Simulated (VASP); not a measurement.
# PbO (I-4m2) in VASP: single point with PBE

Aim: the single point of PbO with PBE.

Everything below comes from runs of VASP 6.6.1. Logs are shortened: lines on timing, memory, paths and dates and some standing lists are left out, and cuts for length are marked.

### Step 1. The cell of the first run

It takes space group I-4m2 (No. 119, tetragonal). Conventional cell: a = 4.089 Å, b = 4.089 Å, c = 5.234 Å, α = 90.00°, β = 90.00°, γ = 90.00°. Pb (site symmetry -4m2) has 4 O at 2.43 Å within 3.2 Å. Within 3.2 Å of O (site symmetry -4m2) lie 4 Pb at 2.43 Å.

### Step 2. Single point, PBE (epitaxial xy strain +3.3%)

The input, INCAR:

```
SYSTEM = PbO
ALGO = Normal
EDIFF = 1E-6
ENCUT = 600
GGA = PE
GGA_COMPAT = .FALSE.
ISIF = 2
ISMEAR = -1
LASPH = .TRUE.
LCHARG = .FALSE.
LREAL = .FALSE.
LWAVE = .FALSE.
NBANDS = 17
NELM = 120
PREC = Accurate
SIGMA = 0.02
```

The input, KPOINTS:

```
k-points
0
G
  8 8 8
  0 0 0
```

The input, POSCAR:

```
PbO
1.0
    0.0000000000      2.8914163147      2.6171923551
    2.8914163147      0.0000000000      2.6171923551
    2.8914163147      2.8914163147      0.0000000000
Pb O
1 1
Direct
    0.0000000000      0.0000000000      0.0000000000
    0.2500000000      0.2500000000      0.2500000000
```

Potentials or basis: VASP PAW PBE potentials, release 64 (Pb_d, O).

Command:

```console
cat potpaw_PBE.64/Pb_d/POTCAR potpaw_PBE.64/O/POTCAR > POTCAR
mpirun -np 1 vasp_std > vasp.out
```

OUTCAR:

```text
SYSTEM = PbO
   EDIFF = 1E-6
   ENCUT = 600
   GGA = PE
   ISIF = 2
   ISMEAR = -1
   LASPH = .TRUE.
   LREAL = .FALSE.
   NELM = 120
   PREC = Accurate

 ion  position               nearest neighbor table
   1  0.000  0.000  0.000-   2 2.43   2 2.43   2 2.43   2 2.43
   2  0.250  0.250  0.250-   1 2.43   1 2.43   1 2.43   1 2.43

  LATTYP: Found a body centered tetragonal cell.
 ALAT       =     4.0890801667
 C/A-ratio  =     1.2800885521

  Lattice vectors:

 A1 = (   0.0000000000,  -2.8914163147,  -2.6171923551)
 A2 = (   0.0000000000,   2.8914163147,  -2.6171923551)
 A3 = (   2.8914163147,   0.0000000000,   2.6171923551)

Analysis of symmetry for initial positions (statically):
=====================================================================
 Subroutine PRICEL returns:
 Original cell was already a primitive cell.

 Routine SETGRP: Setting up the symmetry group for a
 body centered tetragonal supercell.

 Subroutine GETGRP returns: Found  8 space group operations
 (whereof  8 operations were pure point group operations)
 out of a pool of 16 trial point group operations.

The static configuration has the point symmetry D_2d.

Analysis of symmetry for dynamics (positions and initial velocities):
=====================================================================
 Subroutine PRICEL returns:
 Original cell was already a primitive cell.

 Routine SETGRP: Setting up the symmetry group for a
 body centered tetragonal supercell.

 Subroutine GETGRP returns: Found  8 space group operations
 (whereof  8 operations were pure point group operations)
 out of a pool of 16 trial point group operations.

The dynamic configuration has the point symmetry D_2d.

 Subroutine INISYM returns: Found  8 space group operations
 (whereof  8 operations are pure point group operations),
 and found     1 'primitive' translations

----------------------------------------------------------------------------------------

                                     Primitive cell

  volume of cell :      43.7610

  direct lattice vectors                    reciprocal lattice vectors
     0.000000000  2.891416315  2.617192355    -0.172925634  0.172925634  0.191044422
     2.891416315  0.000000000  2.617192355     0.172925634 -0.172925634  0.191044422
     2.891416315  2.891416315  0.000000000     0.172925634  0.172925634 -0.191044422

  length of vectors
     3.899997965  3.899997965  4.089080167     0.310329697  0.310329697  0.310329697

  position of ions in fractional coordinates (direct lattice)
     0.000000000  0.000000000  0.000000000
     0.250000000  0.250000000  0.250000000

  ion indices of the primitive-cell ions
   primitive index   ion index
                 1           1
                 2           2

----------------------------------------------------------------------------------------

 KPOINTS: k-points

Automatic generation of k-mesh.
 Grid dimensions read from file:
 generate k-points for:    8    8    8

 Generating k-lattice:

  Cartesian coordinates                     Fractional coordinates (reciprocal lattice)
    -0.021615704  0.021615704  0.023880553     0.125000000  0.000000000  0.000000000
     0.021615704 -0.021615704  0.023880553     0.000000000  0.125000000  0.000000000
     0.021615704  0.021615704 -0.023880553     0.000000000  0.000000000  0.125000000

  Length of vectors
     0.038791212  0.038791212  0.038791212

  Shift w.r.t. Gamma in fractional coordinates (k-lattice)
     0.000000000  0.000000000  0.000000000

 Subroutine IBZKPT returns following result:
 ===========================================

 Found     59 irreducible k-points:

 Following reciprocal coordinates:
            Coordinates               Weight
  0.000000  0.000000  0.000000      1.000000
  0.125000  0.000000  0.000000      8.000000
  0.250000  0.000000  0.000000      8.000000
  0.375000  0.000000  0.000000      8.000000
  0.500000  0.000000  0.000000      4.000000
  0.125000  0.125000  0.000000      2.000000
[... 16 lines left out ...]
  0.250000  0.000000  0.125000     16.000000
  0.375000 -0.000000  0.125000     16.000000
 [... further k-points ...]
   k-points           NKPTS =     59   k-points in BZ     NKDIM =     59   number of bands    NBANDS=     17
   number of dos      NEDOS =    301   number of ions     NIONS =      2
   total plane-waves  NPLWV =  36864
   dimension x,y,z NGX =    32 NGY =   32 NGZ =   36
   dimension x,y,z NGXF=    64 NGYF=   64 NGZF=   72
   ions per type =               1   1
   NGX,Y,Z   is equivalent  to a cutoff of  13.64, 13.64, 14.64 a.u.
   NGXF,Y,Z  is equivalent  to a cutoff of  27.28, 27.28, 29.27 a.u.
 SYSTEM =  PbO
   PREC   = accura    normal or accurate (medium, high low for compatibility)
   ISTART =      0    job   : 0-new  1-cont  2-samecut
   ICHARG =      2    charge: 1-file 2-atom 10-const
   ISPIN  =      1    spin polarized calculation?
   LNONCOLLINEAR =      F non collinear calculations
   LSORBIT =      F    spin-orbit coupling
   LASPH  =      T    aspherical Exc in radial PAW
   ENCUT  =  600.0 eV  44.10 Ry    6.64 a.u.   7.79  7.79  8.17*2*pi/ulx,y,z
   NELM   =    120;   NELMIN=  2; NELMDL= -5     # of ELM steps
   EDIFF  = 0.1E-05   stopping-criterion for ELM
   LREAL  =      F    real-space projection
   EDIFFG = 0.1E-04   stopping-criterion for IOM
   NSW    =      0    number of steps for IOM
   IBRION =     -1    ionic relax: 0-MD 1-quasi-New 2-CG
   NFREE  =      0    steps in history (QN), initial steepest desc. (CG)
   ISIF   =      2    stress and relaxation
   ISYM   =      2    0-nonsym 1-usesym 2-fastsym
   POTIM  = 0.5000    time-step for ionic-motion
   TEBEG  =    0.0;   TEEND  =   0.0 temperature during run
   PSTRESS=    0.0 pullay stress
   NELECT =      20.0000    total number of electrons
   NUPDOWN=      -1.0000    fix difference up-down
   EMIN   =  10.00;   EMAX   =-10.00  energy-range for DOS
   EFERMI =   0.00;   METHOD = LEGACY
   ISMEAR =    -1;   SIGMA  =   0.02  broadening in eV -4-tet -1-fermi 0-gaus
   EFERMI_NEDOS =   21; number of points for ismear=-14 and -15
   IALGO  =     38    algorithm
   IMIX   =      4    mixing-type and parameters
     AMIX     =   0.40;   BMIX     =  1.00
     AMIX_MAG =   1.60;   BMIX_MAG =  1.00
  volume/ion in A,a.u.               =      21.88       147.66
  Fermi-wavevector in a.u.,A,eV,Ry     =   1.261022  2.382985 21.635651  1.590176
  Thomas-Fermi vector in A             =   2.394502
   LORBIT       =      0    0 simple, 1 ext, 2 COOP (PROOUT), +10 PAW based schemes
   GGA     = PE    functional components
   LHFCALC =     F    Hartree Fock is set to
   AEXX    =    0.0000 exact exchange contribution
   IVDW    =     0    specifies the selected vdW correction
   LEPSILON=     F    determine dielectric tensor
   LRPA    =     F    only Hartree local field effects (RPA)
 non-spin polarized calculation
  energy-cutoff  :      600.00
  volume of cell :       43.76
 maximum number of plane-waves:      1480
   NGX = 15   NGY = 15   NGZ = 17

 number of electron      20.0000000 magnetization

 Free energy of the ion-electron system (eV)
  ---------------------------------------------------
  ext. energy  EPLUGINS =         0.00000000
  ---------------------------------------------------
  free energy    TOTEN  =       -10.33897245 eV

  energy without entropy =      -10.33897215  energy(sigma->0) =      -10.33897230

 E-fermi :   4.9625     XC(G=0):  -9.3501

 val. band max:        4.7734574157   @ k =  -0.2500   0.2500   0.5000
 cond. band min:       5.1559156142   @ k =   0.5000   0.0000   0.5000
 fundamental gap:      0.3824581985
 Fermi energy:         4.9624783808

 k-point     1 :       0.0000    0.0000    0.0000
  band No.  band energies     occupation
      1     -12.9573      2.00000
      2     -11.7239      2.00000
      3     -11.7239      2.00000
      4     -11.6513      2.00000
      5     -11.6032      2.00000
      6     -11.6016      2.00000
[... 9 lines left out ...]
     16      16.3431      0.00000
     17      17.7310      0.00000

 k-point     2 :       0.1250    0.0000    0.0000
  band No.  band energies     occupation
      1     -12.9775      2.00000
      2     -11.7140      2.00000
      3     -11.6825      2.00000
      4     -11.6225      2.00000
      5     -11.6003      2.00000
      6     -11.5716      2.00000
[... 9 lines left out ...]
     16      15.9888      0.00000
     17      17.5170      0.00000

 k-point     3 :       0.2500    0.0000    0.0000
  band No.  band energies     occupation
      1     -13.0263      2.00000
      2     -11.6979      2.00000
      3     -11.6588      2.00000
      4     -11.6083      2.00000
      5     -11.5853      2.00000
      6     -11.3526      2.00000
[... 9 lines left out ...]
     16      16.7427      0.00000
     17      17.3930      0.00000

 k-point     4 :       0.3750    0.0000    0.0000
  band No.  band energies     occupation
      1     -13.0751      2.00000
      2     -11.6926      2.00000
      3     -11.6588      2.00000
      4     -11.5888      2.00000
      5     -11.5589      2.00000
      6     -11.0900      2.00000
[... 9 lines left out ...]
     16      16.8555      0.00000
     17      17.6733      0.00000
[... 343 lines left out ...]
      1     -12.9815      2.00000
      2     -11.7009      2.00000
      3     -11.6388      2.00000
      4     -11.6322      2.00000
      5     -11.6097      2.00000
      6     -11.5803      2.00000
[... 9 lines left out ...]
     16      16.9909      0.00000
     17      18.1459      0.00000

 k-point    23 :       0.2500    0.0000    0.1250
  band No.  band energies     occupation
      1     -13.0178      2.00000
      2     -11.6835      2.00000
      3     -11.6415      2.00000
      4     -11.6139      2.00000
      5     -11.5927      2.00000
      6     -11.4081      2.00000
[... 9 lines left out ...]
     16      17.2878      0.00000
     17      18.5772      0.00000

 k-point    24 :       0.3750   -0.0000    0.1250
  band No.  band energies     occupation
      1     -13.0644      2.00000
      2     -11.6805      2.00000
      3     -11.6464      2.00000
      4     -11.5981      2.00000
      5     -11.5720      2.00000
      6     -11.1374      2.00000
[... 9 lines left out ...]
     16      17.5323      0.00000
     17      18.4770      0.00000

 [... further k-points ...]

------------------------ aborting loop because EDIFF is reached ----------------------------------------

  FORCE on cell =-STRESS in cart. coord.  units (eV):
  Direction    XX          YY          ZZ          XY          YZ          ZX
  --------------------------------------------------------------------------------------
  -------------------------------------------------------------------------------------
  Total        0.5368719      0.5368719      0.6391721      0.0000000     -0.0000000      0.0000000
  in kB       19.6559638     19.6559638     23.4013813      0.0000000     -0.0000000      0.0000000
  external PRESSURE =      20.9044363 kB  Pullay stress =       0.0000000 kB

 VOLUME and BASIS-vectors are now :
 -----------------------------------------------------------------------------
  energy-cutoff  :      600.00
  volume of cell :       43.76
      direct lattice vectors                 reciprocal lattice vectors
     0.000000000  2.891416315  2.617192355    -0.172925634  0.172925634  0.191044422
     2.891416315  0.000000000  2.617192355     0.172925634 -0.172925634  0.191044422
     2.891416315  2.891416315  0.000000000     0.172925634  0.172925634 -0.191044422

 POSITION                                       TOTAL-FORCE (eV/Angst)
 -----------------------------------------------------------------------------------
      0.00000      0.00000      0.00000        -0.000000     -0.000000     -0.000000
      1.44571      1.44571      1.30860         0.000000      0.000000      0.000000
 -----------------------------------------------------------------------------------
    total drift:                               -0.000001     -0.000001     -0.000001

  FREE ENERGIE OF THE ION-ELECTRON SYSTEM (eV)
  ---------------------------------------------------
  free  energy   TOTEN  =       -10.3389724480 eV

  energy  without entropy=      -10.3389721535  energy(sigma->0) =      -10.33897230
```

Run time: 50 s. Hardware: 1 thread of Intel Xeon 8481C, shared host; peak memory 0.21 GiB.

What came out:

```
Free energy            : -10.3390 eV
Pressure               : 2.1 GPa
Band gap on the k mesh : 0.38 eV (least direct gap 0.52 eV)
```

Stress tensor (GPa, compression positive):
```
1.97 0.00 0.00
0.00 1.97 0.00
0.00 0.00 2.34
```

Caveat: the cell differs from its parent crystal (epitaxial xy strain +3.3%); the structure was generated, so it needn't be the stable form of PbO; spin-orbit coupling is left out, which moves the levels of the heavy elements. A k mesh can miss the band edges.
